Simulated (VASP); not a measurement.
# Si in VASP: single point with r2SCAN

Aim: the single point of Si with r2SCAN.

Everything below comes from runs of VASP 6.6.1. Logs are shortened: lines on timing, memory, paths and dates and some standing lists are left out, and cuts for length are marked.

## 1. The cell of the first run

The typed cell holds 8 atoms: a = 5.374 Å, b = 5.374 Å, c = 5.214 Å, α = 90.00°, β = 90.00°, γ = 56.14°.

## 2. Single point, r2SCAN (strain +0.030 along x and y, -0.030 along z)

Input file POSCAR:

```
Si
1.0
    4.7422892754     -2.5290015844      0.0000000000
    4.7422892754      2.5290015844      0.0000000000
    0.0000000000      0.0000000000      5.2140184106
Si
8
Direct
    0.4999882949      0.5000117051      0.7708469308
    0.5000117051      0.4999882949      0.2291530692
    0.0000117051      0.9999882949      0.2708469308
    0.9999882949      0.0000117051      0.7291530692
    0.7251470617      0.7251470617      0.5000000000
    0.2251470617      0.2251470617      0.0000000000
    0.2748529383      0.2748529383      0.5000000000
    0.7748529383      0.7748529383      0.0000000000
```

Input file INCAR.step1:

```
  PREC = Accurate
  ENCUT = 520
  ISMEAR = 0
  SIGMA = 0.15
  LREAL = False
  LASPH = True
  NELM = 60
  NBANDS = 26
  GGA = PE
  ALGO = Normal
  EDIFF = 1E-4
  LWAVE = True
  LCHARG = False
```

Input file INCAR.step2:

```
  PREC = Accurate
  ENCUT = 520
  EDIFF = 1E-6
  ISMEAR = 0
  SIGMA = 0.15
  LREAL = False
  LASPH = True
  NELM = 60
  ALGO = Normal
  ISIF = 2
  LWAVE = False
  LCHARG = True
  METAGGA = R2SCAN
  LMIXTAU = True
  LELF = True
  LVHAR = True
  NBANDS = 26
  ISTART = 1
```

Input file KPOINTS:

```
regular mesh
0
Gamma
  10 10 8
```

Potentials or basis: VASP PAW PBE potentials, release 64 (Si).

Command:

```
> cat potpaw_PBE.64/Si/POTCAR > POTCAR
> cp INCAR.step1 INCAR
> mpirun -np 1 vasp_std > vasp.out
> cp INCAR.step2 INCAR
> mpirun -np 1 vasp_std > vasp.out
```

OUTCAR:

```text
PREC = Accurate
   ENCUT = 520
   EDIFF = 1E-6
   ISMEAR = 0
   LREAL = False
   LASPH = True
   NELM = 60
   ISIF = 2
   METAGGA = R2SCAN
   ISTART = 1

 ion  position               nearest neighbor table
   1  0.500  0.500  0.771-   2 2.39   4 2.54   4 2.54   5 2.56   7 2.56   2 2.82   8 2.87   6 2.87

   2  0.500  0.500  0.229-   1 2.39   3 2.54   3 2.54   5 2.56   7 2.56   1 2.82   6 2.87   8 2.87

   3  0.000  1.000  0.271-   4 2.39   2 2.54   2 2.54   6 2.56   8 2.56   4 2.82   5 2.87   7 2.87

   4  1.000  0.000  0.729-   3 2.39   1 2.54   1 2.54   6 2.56   8 2.56   3 2.82   7 2.87   5 2.87

   5  0.725  0.725  0.500-   1 2.56   2 2.56   7 2.57   7 2.57   8 2.65   8 2.65   3 2.87   4 2.87

   6  0.225  0.225  0.000-   3 2.56   4 2.56   8 2.57   8 2.57   7 2.65   7 2.65   1 2.87   2 2.87

   7  0.275  0.275  0.500-   1 2.56   2 2.56   5 2.57   5 2.57   6 2.65   6 2.65   3 2.87   4 2.87

   8  0.775  0.775  0.000-   3 2.56   4 2.56   6 2.57   6 2.57   5 2.65   5 2.65   1 2.87   2 2.87

  LATTYP: Found a base centered orthorhombic cell.
 ALAT       =     5.0580031688
 B/A-ratio  =     1.8751626352
 C/A-ratio  =     1.0308452242

  Lattice vectors:

 A1 = (  -4.7422892754,  -2.5290015844,   0.0000000000)
 A2 = (   4.7422892754,  -2.5290015844,   0.0000000000)
 A3 = (   0.0000000000,   0.0000000000,   5.2140184106)

Analysis of symmetry for initial positions (statically):
=====================================================================
 Subroutine PRICEL returns:
 Original cell was already a primitive cell.

 Routine SETGRP: Setting up the symmetry group for a
 base centered orthorhombic supercell.

 Subroutine GETGRP returns: Found  8 space group operations
 (whereof  4 operations were pure point group operations)
 out of a pool of  8 trial point group operations.

The static configuration has the point symmetry C_2h.
 The point group associated with its full space group is D_2h.

Analysis of symmetry for dynamics (positions and initial velocities):
=====================================================================
 Subroutine PRICEL returns:
 Original cell was already a primitive cell.

 Routine SETGRP: Setting up the symmetry group for a
 base centered orthorhombic supercell.

 Subroutine GETGRP returns: Found  8 space group operations
 (whereof  4 operations were pure point group operations)
 out of a pool of  8 trial point group operations.

The dynamic configuration has the point symmetry C_2h.
 The point group associated with its full space group is D_2h.

 Subroutine INISYM returns: Found  8 space group operations
 (whereof  4 operations are pure point group operations),
 and found     1 'primitive' translations

----------------------------------------------------------------------------------------

                                     Primitive cell

  volume of cell :     125.0661

  direct lattice vectors                    reciprocal lattice vectors
     4.742289275 -2.529001584  0.000000000     0.105434311 -0.197706480  0.000000000
     4.742289275  2.529001584  0.000000000     0.105434311  0.197706480  0.000000000
     0.000000000  0.000000000  5.214018411     0.000000000  0.000000000  0.191790654

  length of vectors
     5.374491286  5.374491286  5.214018411     0.224063040  0.224063040  0.191790654

  position of ions in fractional coordinates (direct lattice)
     0.499988295  0.500011705  0.770846931
     0.500011705  0.499988295  0.229153069
     0.000011705  0.999988295  0.270846931
     0.999988295  0.000011705  0.729153069
     0.725147062  0.725147062  0.500000000
     0.225147062  0.225147062  0.000000000
     0.274852938  0.274852938  0.500000000
     0.774852938  0.774852938  0.000000000

  ion indices of the primitive-cell ions
   primitive index   ion index
                 1           1
                 2           2
                 3           3
                 4           4
                 5           5
                 6           6
                 7           7
                 8           8

----------------------------------------------------------------------------------------

 KPOINTS: regular mesh

Automatic generation of k-mesh.
 Grid dimensions read from file:
 generate k-points for:   10   10    8

 Generating k-lattice:

  Cartesian coordinates                     Fractional coordinates (reciprocal lattice)
     0.010543431 -0.019770648  0.000000000     0.100000000  0.000000000  0.000000000
     0.010543431  0.019770648  0.000000000     0.000000000  0.100000000  0.000000000
     0.000000000  0.000000000  0.023973832     0.000000000  0.000000000  0.125000000

  Length of vectors
     0.022406304  0.022406304  0.023973832

  Shift w.r.t. Gamma in fractional coordinates (k-lattice)
     0.000000000  0.000000000  0.000000000

 Subroutine IBZKPT returns following result:
 ===========================================

 Found    155 irreducible k-points:

 Following reciprocal coordinates:
            Coordinates               Weight
  0.000000  0.000000  0.000000      1.000000
  0.100000  0.000000  0.000000      4.000000
  0.200000  0.000000  0.000000      4.000000
  0.300000  0.000000  0.000000      4.000000
  0.400000  0.000000  0.000000      4.000000
  0.500000  0.000000  0.000000      2.000000
[... 16 lines left out ...]
  0.300000  0.300000  0.000000      2.000000
  0.400000  0.300000  0.000000      4.000000
 [... further k-points ...]
   k-points           NKPTS =    155   k-points in BZ     NKDIM =    155   number of bands    NBANDS=     26
   number of dos      NEDOS =    301   number of ions     NIONS =      8
   total plane-waves  NPLWV =  64000
   dimension x,y,z NGX =    40 NGY =   40 NGZ =   40
   dimension x,y,z NGXF=    80 NGYF=   80 NGZF=   80
   ions per type =               8
   NGX,Y,Z   is equivalent  to a cutoff of  12.37, 12.37, 12.75 a.u.
   NGXF,Y,Z  is equivalent  to a cutoff of  24.75, 24.75, 25.51 a.u.
 SYSTEM =  unknown system
   PREC   = accura    normal or accurate (medium, high low for compatibility)
   ISTART =      1    job   : 0-new  1-cont  2-samecut
   ICHARG =      0    charge: 1-file 2-atom 10-const
   ISPIN  =      1    spin polarized calculation?
   LNONCOLLINEAR =      F non collinear calculations
   LSORBIT =      F    spin-orbit coupling
   LASPH  =      T    aspherical Exc in radial PAW
   ENCUT  =  520.0 eV  38.22 Ry    6.18 a.u.   9.99  9.99  9.69*2*pi/ulx,y,z
   NELM   =     60;   NELMIN=  2; NELMDL=  0     # of ELM steps
   EDIFF  = 0.1E-05   stopping-criterion for ELM
   LREAL  =      F    real-space projection
   EDIFFG = 0.1E-04   stopping-criterion for IOM
   NSW    =      0    number of steps for IOM
   IBRION =     -1    ionic relax: 0-MD 1-quasi-New 2-CG
   NFREE  =      0    steps in history (QN), initial steepest desc. (CG)
   ISIF   =      2    stress and relaxation
   ISYM   =      2    0-nonsym 1-usesym 2-fastsym
   POTIM  = 0.5000    time-step for ionic-motion
   TEBEG  =    0.0;   TEEND  =   0.0 temperature during run
   PSTRESS=    0.0 pullay stress
   NELECT =      32.0000    total number of electrons
   NUPDOWN=      -1.0000    fix difference up-down
   EMIN   =  10.00;   EMAX   =-10.00  energy-range for DOS
   EFERMI =   0.00;   METHOD = LEGACY
   ISMEAR =     0;   SIGMA  =   0.15  broadening in eV -4-tet -1-fermi 0-gaus
   EFERMI_NEDOS =   21; number of points for ismear=-14 and -15
   IALGO  =     38    algorithm
   IMIX   =      4    mixing-type and parameters
     AMIX     =   0.40;   BMIX     =  1.00
     AMIX_MAG =   1.60;   BMIX_MAG =  1.00
  volume/ion in A,a.u.               =      15.63       105.50
  Fermi-wavevector in a.u.,A,eV,Ry     =   1.039310  1.964010 14.696528  1.080164
  Thomas-Fermi vector in A             =   2.173834
   LORBIT       =      0    0 simple, 1 ext, 2 COOP (PROOUT), +10 PAW based schemes
   METAGGA = R2SCAN    functional components
   LHFCALC =     F    Hartree Fock is set to
   AEXX    =    0.0000 exact exchange contribution
   IVDW    =     0    specifies the selected vdW correction
   LEPSILON=     F    determine dielectric tensor
   LRPA    =     F    only Hartree local field effects (RPA)
 non-spin polarized calculation
 Gauss-broadening in eV      SIGMA  =   0.15
  energy-cutoff  :      520.00
  volume of cell :      125.07
 maximum number of plane-waves:      3396
   NGX = 19   NGY = 19   NGZ = 19

 number of electron      32.0000002 magnetization

 Free energy of the ion-electron system (eV)
  ---------------------------------------------------
  ext. energy  EPLUGINS =         0.00000000
  ---------------------------------------------------
  free energy    TOTEN  =       -66.52540206 eV

  energy without entropy =      -66.48687653  energy(sigma->0) =      -66.50613929

 E-fermi :   8.8700     XC(G=0): -11.3747

 val. band max:        8.8693429569   @ k =   0.2000   0.0000   0.1250
 cond. band min:       8.8779918386   @ k =   0.5000   0.3000   0.3750
 fundamental gap:      0.0086488817
 Fermi energy:         8.8699575737

 k-point     1 :       0.0000    0.0000    0.0000
  band No.  band energies     occupation
      1      -5.4457      2.00000
      2       0.0636      2.00000
      3       0.0881      2.00000
      4       0.6634      2.00000
      5       0.8404      2.00000
      6       1.0824      2.00000
[... 18 lines left out ...]
     25      15.9438      0.00000
     26      16.4401      0.00000

 k-point     2 :       0.1000    0.0000    0.0000
  band No.  band energies     occupation
      1      -5.3705      2.00000
      2       0.0829      2.00000
      3       0.1608      2.00000
      4       0.2761      2.00000
      5       0.4468      2.00000
      6       0.9222      2.00000
[... 18 lines left out ...]
     25      15.4455      0.00000
[... 608 lines left out ...]
     25      13.8422      0.00000
     26      13.9287      0.00000

 k-point    24 :       0.4000    0.3000    0.0000
  band No.  band energies     occupation
      1      -4.5644      2.00000
      2      -2.5400      2.00000
      3      -0.9682      2.00000
      4       0.8792      2.00000
      5       0.9161      2.00000
      6       2.4208      2.00000
[... 18 lines left out ...]
     25      13.2068      0.00000
     26      13.4384      0.00000

 [... further k-points ...]

------------------------ aborting loop because EDIFF is reached ----------------------------------------

  FORCE on cell =-STRESS in cart. coord.  units (eV):
  Direction    XX          YY          ZZ          XY          YZ          ZX
  --------------------------------------------------------------------------------------
  -------------------------------------------------------------------------------------
  Total       -2.7353087     -6.0404081      1.9968589      0.0000000     -0.0000000      0.0000000
  in kB      -35.0410601    -77.3815037     25.5810436      0.0000000     -0.0000000      0.0000000
  external PRESSURE =     -28.9471734 kB  Pullay stress =       0.0000000 kB

 VOLUME and BASIS-vectors are now :
 -----------------------------------------------------------------------------
  energy-cutoff  :      520.00
  volume of cell :      125.07
      direct lattice vectors                 reciprocal lattice vectors
     4.742289275 -2.529001584  0.000000000     0.105434311 -0.197706480  0.000000000
     4.742289275  2.529001584  0.000000000     0.105434311  0.197706480  0.000000000
     0.000000000  0.000000000  5.214018411     0.000000000  0.000000000  0.191790654

 POSITION                                       TOTAL-FORCE (eV/Angst)
 -----------------------------------------------------------------------------------
      4.74229      0.00006      4.01921         0.000000     -0.000139     -0.292841
      4.74229     -0.00006      1.19481         0.000000      0.000139      0.292841
      4.74229      2.52894      1.41220         0.000000      0.000139     -0.292841
      4.74229     -2.52894      3.80182         0.000000     -0.000139      0.292841
      6.87771      0.00000      2.60701        -0.001868     -0.000000     -0.000000
      2.13542      0.00000      0.00000        -0.001868     -0.000000     -0.000000
      2.60686      0.00000      2.60701         0.001868     -0.000000     -0.000000
      7.34915      0.00000      0.00000         0.001868     -0.000000     -0.000000
 -----------------------------------------------------------------------------------
    total drift:                                0.000000      0.000000      0.000000

  FREE ENERGIE OF THE ION-ELECTRON SYSTEM (eV)
  ---------------------------------------------------
  free  energy   TOTEN  =       -66.5254020624 eV

  energy  without entropy=      -66.4868765268  energy(sigma->0) =      -66.50613929
```

Run time: 22 min. Hardware: 1 thread of Intel Xeon 8259CL, shared host; peak memory 0.48 GiB.

Results:

```yaml
Free_energy: -66.5254 eV
Pressure: -2.9 GPa
Largest_force: 0.293 eV/Å
Band_gap_on_the_k_mesh: zero (bands 16 and 17 overlap by 2.59 eV)
```

Forces on the atoms (eV/Å):
```
Si   0.000  0.000 -0.293
Si   0.000  0.000  0.293
Si   0.000  0.000 -0.293
Si   0.000  0.000  0.293
Si  -0.002  0.000  0.000
Si  -0.002  0.000  0.000
Si   0.002  0.000  0.000
Si   0.002  0.000  0.000
```

Stress tensor (GPa, compression positive):
```
-3.50  0.00  0.00
 0.00 -7.74  0.00
 0.00  0.00  2.56
```

Caveat: the cell differs from its parent crystal (strain +0.030 along x and y, -0.030 along z); the stress differs along the axes, from -8 to 3 GPa; the PAW data sets were made with another functional, which shifts forces and pressure a little.
